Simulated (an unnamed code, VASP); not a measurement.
**C in VASP and in the unnamed code**

The input INCAR:

```
PREC = Accurate
ENCUT = 520
EDIFF = 1E-6
ISMEAR = 0
SIGMA = 0.03
LREAL = F
LASPH = T
NELM = 100
ALGO = Normal
ISIF = 2
LWAVE = F
LCHARG = F
GGA = PE
IVDW = 12
NBANDS = 11
```

File KPOINTS:

```
Automatic mesh
0
Gamma
  16 16 16
```

File POSCAR:

```
C
1.0
    0.0000000000      2.1198076564      3.3751236194
    1.2245246718      0.0000000000      3.3751236194
    1.2245246718      2.1198076564      0.0000000000
C
2
Direct
    0.1403389013      0.8596610987      0.1403389013
    0.8596610987      0.1403389013      0.8596610987
```

Input for the unnamed code:

```yaml
crystal:
  lattice:
    - [0.0, 2.1198076564, 3.3751236194]
    - [1.2245246718, 0.0, 3.3751236194]
    - [1.2245246718, 2.1198076564, 0.0]
  atoms:
    - { symbol: C, position: [0.1403389013, 0.8596610987, 0.1403389013] }
    - { symbol: C, position: [0.8596610987, 0.1403389013, 0.8596610987] }
basis:
  ecutwfc: 520.0
kpoints:
  mp_grid: { grid: [16, 16, 16] }
hamiltonian:
  xc: pbe
  pseudopotentials: { kind: paw, paw: { folder: soft_1 } }
  dispersion: d3bj
scf:
  occupations: { method: gaussian, width: 0.03 }
output:
  forces: true
  stress: true
  eigenvalues: true
```

Alike in both runs: task single point; functional PBE; dispersion D3(BJ); k mesh 16 × 16 × 16; occupations gaussian, width 0.03 eV; no spin polarisation.

|  | VASP | unnamed code |
| --- | --- | --- |
| version | VASP 6.6.1 | unnamed code |
| potentials or method | VASP PAW PBE potentials, release 64 (C) | scalar-relativistic, plane waves, PAW |
| plane-wave cutoff (eV) | 520 | 520 |
| valence electrons in the cell | 8 | 8 |

The unnamed code gave:

- gap on the k mesh at the Fermi level (eV): none
- rms of the force components (eV/Å): 9.480

Question: Estimate VASP's values.

Answer: gap on the k mesh at the Fermi level (eV): none; rms of the force components (eV/Å): 9.560.

Atom by atom the forces differ by 0.080 eV/Å (rms over components). A gap of «none» marks a metal or a gap that the smearing closes.

Run times:

- unnamed code: 3.2 s of wall time on 1 thread of an AMD EPYC 9R45 (Zen 5), started by `dft run input.yaml --threads 1 --pin off --max-ram 2048MiB --backend cpu --events-out ev --progress --plain --runs-dir out`.

Each run was timed once on a host shared with other jobs, which can slow it. A time includes anything else that the run computed. The unnamed code was a development build. These times show the scale of the cost.
